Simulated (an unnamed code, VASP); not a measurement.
## One calculation of InSb, two programs

```
In Sb
1.0
     0.02727    3.27290    3.24563
     3.27290    0.02727    3.24563
     3.30017    3.30017    0.00000
In Sb
1 1
Cartesian
  0.0000 0.0000 0.0091
  1.6501 1.6501 1.6137
```

Change from the starting cell: strained cell.

Alike in both runs: functional r2SCAN; k mesh 10 × 10 × 10; occupations gaussian, width 0.1 eV; no spin polarisation.

The unnamed code relaxed the structure, and its values are those at the end. VASP's run is a single point on that final structure, the one shown.

|  | VASP | unnamed code |
| --- | --- | --- |
| version | VASP 6.6.1 | unnamed code |
| potentials or method | VASP PAW PBE potentials, release 64 (In_d, Sb) | scalar-relativistic, plane waves, PAW |
| plane-wave cutoff (eV) | 550 | 500 |
| valence electrons in the cell | 18 | 28 |

|  | VASP | unnamed code | unnamed code less VASP |
| --- | --- | --- | --- |
| gap on the k mesh at the Fermi level (eV) | 0.07 | 0.07 | +0.001 |
| least direct gap on the mesh (eV) | 0.07 | 0.07 | +0.001 |
| pressure (GPa) | 0.6 | 0.6 | +0.04 |

VASP's potentials were made for PBE, not for r2SCAN. VASP's potentials hold 18 valence electrons a cell and the unnamed code's 28, so a difference there can come from the potentials and not from the codes. The unnamed code's warnings: stress scf threshold loose.

Neither program's run includes spin-orbit coupling.

Time and hardware:

- unnamed code: 48 s of wall time on 3 threads of an Intel Xeon at 2.3 GHz, started by `dft run input.yaml --threads 3 --pin off --max-ram 6144MiB --backend cpu --events-out ev --progress --plain --runs-dir out`.

Each run was timed once on a host shared with other jobs, which can slow it. The unnamed code's time covers its whole relaxation, of 3 steps. The unnamed code was a development build.
